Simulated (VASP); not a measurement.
Set up this calculation in VASP 6.6.1, as the native input.

```
Task                   : single point
Functional             : PBE
Potentials or basis    : VASP PAW PBE potentials, release 64 (Mg_sv, Al, C, N)
Cutoff                 : 840 eV
k mesh                 : 4 × 4 × 4
Occupations            : gaussian, width 0.1 eV
Spin                   : no spin polarisation
Dipole correction      : no
Further INCAR settings : ALGO = Normal; EDIFF = 1e-06; NBANDS = 46
```

The structure of MgAlC6N6 lies in POSCAR:

```
MgAlC6N6
1.0
    0.0000000000      5.4089423863      5.4089423863
    5.4089423863      0.0000000000      5.4089423863
    5.4089423863      5.4089423863      0.0000000000
Mg Al C N
1 1 6 6
Direct
    0.5000000000      0.5000000000      0.5000000000
    0.0000000000      0.0000000000      0.0000000000
    0.8076109925      0.1923890075      0.1923890075
    0.1923890075      0.8076109925      0.1923890075
    0.1923890075      0.1923890075      0.8076109925
    0.1923890075      0.8076109925      0.8076109925
    0.8076109925      0.1923890075      0.8076109925
    0.8076109925      0.8076109925      0.1923890075
    0.7000215683      0.2999784317      0.2999784317
    0.2999784317      0.7000215683      0.2999784317
    0.2999784317      0.2999784317      0.7000215683
    0.2999784317      0.7000215683      0.7000215683
    0.7000215683      0.2999784317      0.7000215683
    0.7000215683      0.7000215683      0.2999784317
```

The input as run:

INCAR

```
SYSTEM = MgAlC6N6
ALGO = Normal
EDIFF = 1E-6
ENCUT = 840
GGA = PE
GGA_COMPAT = .False.
ISIF = 2
ISMEAR = 0
LASPH = .True.
LCHARG = .False.
LREAL = .False.
LWAVE = .False.
NBANDS = 46
NELM = 120
PREC = Accurate
SIGMA = 0.1
```

KPOINTS

```
k-points
0
Gamma
  4 4 4
  0 0 0
```

Potentials or basis: VASP PAW PBE potentials, release 64 (Mg_sv, Al, C, N).

Launch:

```console
$ cat potpaw_PBE.64/Mg_sv/POTCAR potpaw_PBE.64/Al/POTCAR potpaw_PBE.64/C/POTCAR potpaw_PBE.64/N/POTCAR > POTCAR
$ mpirun -np 1 vasp_std > vasp.out
```

It gave:

The pressure is 0.5 GPa. The largest force is 0.395 eV/Å and the band gap on the k mesh is zero (an odd number of electrons rules out a gap without spin polarisation).

Caveat: an odd number of electrons without spin polarisation forces a metal; a magnetic or distorted state may lie lower.

It took 10 min on 1 thread of Intel(R) Xeon(R) Platinum 8259CL CPU @ 2.50GHz (Skylake/Cascade Lake) (shared host), peak memory 0.86 GiB.
